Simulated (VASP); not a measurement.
# CsH (Pm-3m) in VASP: notebook, part 2 of 2

VASP 6.6.1. The steps go on from the part before.

## 3. Single point, r2SCAN

This run uses another cell than the first one, of 27.69 Å³/atom.

File POSCAR:

```
CsH
1.0
    3.8117847584      0.0000000000      0.0000000000
    0.0000000000      3.8117847584      0.0000000000
    0.0000000000      0.0000000000      3.8119743312
Cs H
1 1
Direct
    0.0000000000      0.0000000000      0.0000000000
    0.5000000000      0.5000000000      0.5000000000
```

File INCAR.step1:

```
ALGO     = Normal         # electronic algorithm
EDIFF    = 1E-5           # SCF threshold, eV
ENCUT    = 550            # plane-wave cutoff, eV
GGA      = PE             # functional
GGA_COMPAT= False        
ISMEAR   = -1             # smearing method
LASPH    = True           # aspherical terms in the spheres
LCHARG   = False          # write CHGCAR
LREAL    = False          # projectors in reciprocal space
LWAVE    = True           # write WAVECAR
NBANDS   = 12             # bands
NELM     = 120            # most SCF steps
PREC     = Accurate       # precision mode
SIGMA    = 0.02           # smearing width, eV
```

File INCAR.step2:

```
ALGO     = Normal         # electronic algorithm
EDIFF    = 1E-6           # SCF threshold, eV
ENCUT    = 550            # plane-wave cutoff, eV
GGA_COMPAT= False        
ISIF     = 2              # what is computed and relaxed
ISMEAR   = -1             # smearing method
ISTART   = 1            
LASPH    = True           # aspherical terms in the spheres
LCHARG   = False          # write CHGCAR
LMIXTAU  = True         
LREAL    = False          # projectors in reciprocal space
LWAVE    = False          # write WAVECAR
METAGGA  = R2SCAN         # meta-GGA
NBANDS   = 12             # bands
NELM     = 120            # most SCF steps
PREC     = Accurate       # precision mode
SIGMA    = 0.02           # smearing width, eV
```

File KPOINTS:

```
k-points
0
Gamma
  6 6 6
```

Potentials or basis: VASP PAW PBE potentials, release 64 (Cs_sv, H).

Started as:

```
cat potpaw_PBE.64/Cs_sv/POTCAR potpaw_PBE.64/H/POTCAR > POTCAR
cp INCAR.step1 INCAR
mpirun -np 1 vasp_std > vasp.out
cp INCAR.step2 INCAR
mpirun -np 1 vasp_std > vasp.out
```

OUTCAR:

```text
EDIFF = 1E-6
   ENCUT = 550
   ISIF = 2
   ISMEAR = -1
   ISTART = 1
   LASPH = True
   LREAL = False
   METAGGA = R2SCAN
   NELM = 120
   PREC = Accurate

 ion  position               nearest neighbor table
   1  0.000  0.000  0.000-
   2  0.500  0.500  0.500-

  LATTYP: Found a simple tetragonal cell.
 ALAT       =     3.8117847584
 C/A-ratio  =     1.0000497333

  Lattice vectors:

 A1 = (   3.8117847584,   0.0000000000,   0.0000000000)
 A2 = (   0.0000000000,   3.8117847584,   0.0000000000)
 A3 = (   0.0000000000,   0.0000000000,   3.8119743312)

Analysis of symmetry for initial positions (statically):
=====================================================================
 Subroutine PRICEL returns:
 Original cell was already a primitive cell.

 Routine SETGRP: Setting up the symmetry group for a
 simple tetragonal supercell.

 Subroutine GETGRP returns: Found 16 space group operations
 (whereof 16 operations were pure point group operations)
 out of a pool of 16 trial point group operations.
[... 171 lines left out ...]
  band No.  band energies     occupation
      1     -21.9867      2.00000
      2      -7.6662      2.00000
      3      -7.6660      2.00000
      4      -7.6660      2.00000
      5      -1.4075      2.00000
      6       4.3020      0.00000
      7       4.3021      0.00000
      8       8.5134      0.00000
      9      10.5015      0.00000
     10      10.5015      0.00000
     11      10.5019      0.00000
     12      11.6392      0.00000
[... 331 lines left out ...]
 k-point    24 :       0.5000    0.0000    0.3333
  band No.  band energies     occupation
      1     -21.7032      2.00000
      2      -8.9738      2.00000
      3      -8.5816      2.00000
      4      -7.4034      2.00000
      5      -0.4812      2.00000
      6       5.0610      0.00000
      7       6.7169      0.00000
      8       7.4712      0.00000
      9       7.7721      0.00000
     10       8.5731      0.00000
     11       9.2363      0.00000
     12      11.5961      0.00000

 [... further k-points ...]

------------------------ aborting loop because EDIFF is reached ----------------------------------------

  FORCE on cell =-STRESS in cart. coord.  units (eV):
  Direction    XX          YY          ZZ          XY          YZ          ZX
  --------------------------------------------------------------------------------------
  -------------------------------------------------------------------------------------
  Total        0.0346744      0.0346744      0.0338972      0.0000000      0.0000000      0.0000000
  in kB        1.0030261      1.0030261      0.9805447      0.0000000      0.0000000      0.0000000
  external PRESSURE =       0.9955323 kB  Pullay stress =       0.0000000 kB

 VOLUME and BASIS-vectors are now :
 -----------------------------------------------------------------------------
  energy-cutoff  :      550.00
  volume of cell :       55.39
      direct lattice vectors                 reciprocal lattice vectors
     3.811784758  0.000000000  0.000000000     0.262344299  0.000000000  0.000000000
     0.000000000  3.811784758  0.000000000     0.000000000  0.262344299  0.000000000
     0.000000000  0.000000000  3.811974331     0.000000000  0.000000000  0.262331252

 POSITION                                       TOTAL-FORCE (eV/Angst)
 -----------------------------------------------------------------------------------
      0.00000      0.00000      0.00000         0.000000      0.000000      0.000000
      1.90589      1.90589      1.90599         0.000000      0.000000      0.000000
 -----------------------------------------------------------------------------------
    total drift:                                0.000000     -0.000000     -0.000000

  FREE ENERGIE OF THE ION-ELECTRON SYSTEM (eV)
  ---------------------------------------------------
  free  energy   TOTEN  =       -28.9565203163 eV

  energy  without entropy=      -28.9565203163  energy(sigma->0) =      -28.95652032
```

OSZICAR.step1:

```text
N       E                     dE             d eps       ncg     rms          rms(c)
DAV:   1     0.430703291526E+02    0.43070E+02   -0.43977E+03   960   0.731E+02
DAV:   2    -0.199149139317E+01   -0.45062E+02   -0.42821E+02  1212   0.115E+02
DAV:   3    -0.518430273957E+01   -0.31928E+01   -0.31884E+01  1192   0.327E+01
DAV:   4    -0.520534574697E+01   -0.21043E-01   -0.21041E-01  1096   0.304E+00
DAV:   5    -0.520541607285E+01   -0.70326E-04   -0.70325E-04  1204   0.186E-01    0.352E+00
DAV:   6    -0.456933788991E+01    0.63608E+00   -0.63443E-01  1068   0.284E+00    0.144E+00
DAV:   7    -0.443331329656E+01    0.13602E+00   -0.58215E-01  1080   0.270E+00    0.591E-01
DAV:   8    -0.445171353860E+01   -0.18400E-01   -0.66005E-02  1040   0.986E-01    0.379E-01
DAV:   9    -0.444415251427E+01    0.75610E-02   -0.13069E-02  1080   0.425E-01    0.622E-02
DAV:  10    -0.444420515755E+01   -0.52643E-04   -0.13860E-03  1060   0.147E-01    0.213E-02
DAV:  11    -0.444421345645E+01   -0.82989E-05   -0.23801E-05  1136   0.258E-02
   1 F= -.44442135E+01 E0= -.44442135E+01  d E =-.129163E-11
```

Wall time 2.2 min (1 thread of Intel Xeon 8481C, shared host); peak memory 0.18 GiB.

What came out:

| Item | Value |
| --- | --- |
| Free energy | -28.9565 eV |
| Pressure | 0.1 GPa |
| Band gap on the k mesh | 3.15 eV |

Caveat: the PAW data sets were made with another functional, which shifts forces and pressure a little; spin-orbit coupling is left out, which moves the levels of the heavy elements. A k mesh can miss the band edges.
